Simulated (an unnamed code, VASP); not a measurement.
**Two plane-wave programs on FeBrCl**

File INCAR:

```
SYSTEM = FeBrCl
  ALGO = Normal
  DIPOL = 0.5 0.5 0.300
  EDIFF = 1E-6
  ENCUT = 520
  GGA = PE
  IDIPOL = 3
  ISIF = 2
  ISMEAR = -1
  LASPH = .True.
  LCHARG = .False.
  LDIPOL = .True.
  LREAL = .False.
  LWAVE = .False.
  NBANDS = 18
  NELM = 100
  PREC = Accurate
  SIGMA = 0.02
```

File KPOINTS:

```
k-points
0
Gamma
  12 12 1
  0 0 0
```

File POSCAR:

```
FeBrCl
1.0
    3.4042395057      0.0000000000      0.0000000000
   -1.7021197529      2.9481578925      0.0000000000
    0.0000000000      0.0000000000     29.9544944800
Fe Cl Br
1 1 1
Direct
    0.3333333333      0.6666666667      0.2967887115
    0.6666666667      0.3333333333      0.3518122616
    0.6666666667      0.3333333333      0.2527662664
```

Input for the unnamed code:

```yaml
crystal:
  lattice:
    - [3.4042395057, 0.0, 0.0]
    - [-1.7021197529, 2.9481578925, 0.0]
    - [0.0, 0.0, 29.95449448]
  atoms:
    - { symbol: Fe, position: [0.3333333333, 0.6666666667, 0.2967887115] }
    - { symbol: Cl, position: [0.6666666667, 0.3333333333, 0.3518122616] }
    - { symbol: Br, position: [0.6666666667, 0.3333333333, 0.2527662664] }
  periodic: [true, true, false]
kpoints:
  mp_grid: { grid: [12, 12, 1] }
  band_path:
    path:
      - [0.0, 0.0, 0.0]
      - [0.5, 0.0, 0.0]
      - [0.3333333333, 0.3333333333, 0.0]
      - [0.1666666667, 0.1666666667, 0.0]
    npoints: 1
hamiltonian:
  xc: pbe
scf:
  occupations: { method: fermi_dirac, width: 0.02 }
  n_extra_bands: 4
output:
  forces: true
  stress: true
  eigenvalues: true
```

Alike in both runs: task single point; functional PBE; k mesh 12 × 12 × 1; occupations fermi-dirac, width 0.02 eV; no spin polarisation.

|  | VASP | unnamed code |
| --- | --- | --- |
| version | VASP 6.6.1 | unnamed code |
| potentials or method | VASP PAW PBE potentials, release 64 (Fe, Cl, Br) | plane waves, PAW |
| plane-wave cutoff (eV) | 520 | 420 |
| valence electrons in the cell | 22 | 30 |

|  | VASP | unnamed code | unnamed code less VASP |
| --- | --- | --- | --- |
| rms of the force components (eV/Å) | 0.206 | 0.232 | +0.0263 |

Atom by atom the forces differ by 0.026 eV/Å (rms over components). With one functional, cell and mesh, what is left measures potentials, basis and numerics. VASP's potentials hold 22 valence electrons a cell and the unnamed code's 30, so a difference there can come from the potentials and not from the codes.

Cost of the runs:

|  | unnamed code | VASP |
| --- | --- | --- |
| wall time | 6.4 s | not given |
| run on | 2 threads | 1 core |
| processor | Intel Xeon Platinum 8488C (Sapphire Rapids) | Intel Xeon 6975P-C (Granite Rapids) |
| launch command | `dft run input.yaml --threads 2 --pin off --max-ram 2764MiB --backend cpu --events-out ev --progress --plain --runs-dir out` | `mpirun -np 1 vasp_std > vasp.out` |

Each time is that of a single run on a shared host, so it is rough. A time includes anything else that the run computed. The unnamed code was a development build. These times show the scale of the cost.
